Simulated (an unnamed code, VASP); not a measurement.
Two plane-wave programs on Sr3CuH2

```xyz
6
Lattice="5.4324 0.0000 0.0000 -2.7162 4.7046 0.0000 0.0000 0.0000 7.0558" Properties=species:S:1:pos:R:3 pbc="T T T"
Sr    0.0000    3.1364    3.5279
Sr    2.7162    1.5682    0.0000
Sr    2.7162    1.5682    3.5279
Cu    0.0000    3.1364    0.0000
H     0.0000    0.0000    2.4267
H     0.0000    0.0000    4.6290
```

Change from the starting cell: species swapped into the Eu2Ge3Au type (P-6m2, No. 187).

Alike in both runs: functional PBE; k mesh 6 × 6 × 4; occupations gaussian, width 0.1 eV; no spin polarisation.

The unnamed code relaxed the structure, and its values are those at the end. VASP's run is a single point on that final structure, the one shown.

|  | VASP | unnamed code |
| --- | --- | --- |
| version | VASP 6.6.1 | unnamed code |
| potentials or method | VASP PAW PBE potentials, release 64 (Sr_sv, Cu, H) | scalar-relativistic, plane waves, PAW |
| plane-wave cutoff (eV) | 520 | 420 |
| valence electrons in the cell | 43 | 51 |

The unnamed code gave:

| Quantity | Value |
| --- | --- |
| gap on the k mesh at the Fermi level (eV) | none |
| pressure (GPa) | 0.2 |
| rms of the force components (eV/Å) | 0.004 |

Which values does VASP return?

gap on the k mesh at the Fermi level (eV): none; pressure (GPa): 0.3; rms of the force components (eV/Å): 0.003.

A gap of «none» marks a metal or a gap that the smearing closes. VASP's potentials hold 43 valence electrons a cell and the unnamed code's 51, so a difference there can come from the potentials and not from the codes.

Cost of the runs:

|  | unnamed code | VASP |
| --- | --- | --- |
| wall time | 28 s | not given |
| run on | 1 thread | 1 core |
| processor | Arm Neoverse V2 | virtual AMD Turin |
| launch command | `dft run input.yaml --threads 1 --pin off --max-ram 2560MiB --backend cpu --events-out ev --progress --plain --runs-dir out` | `mpirun -np 1 vasp_std > vasp.out` |

Each time is that of a single run on a host shared with other jobs, which can slow it. The unnamed code's time covers its whole relaxation, of 3 steps. The unnamed code was a development build. These times show the scale of the cost.
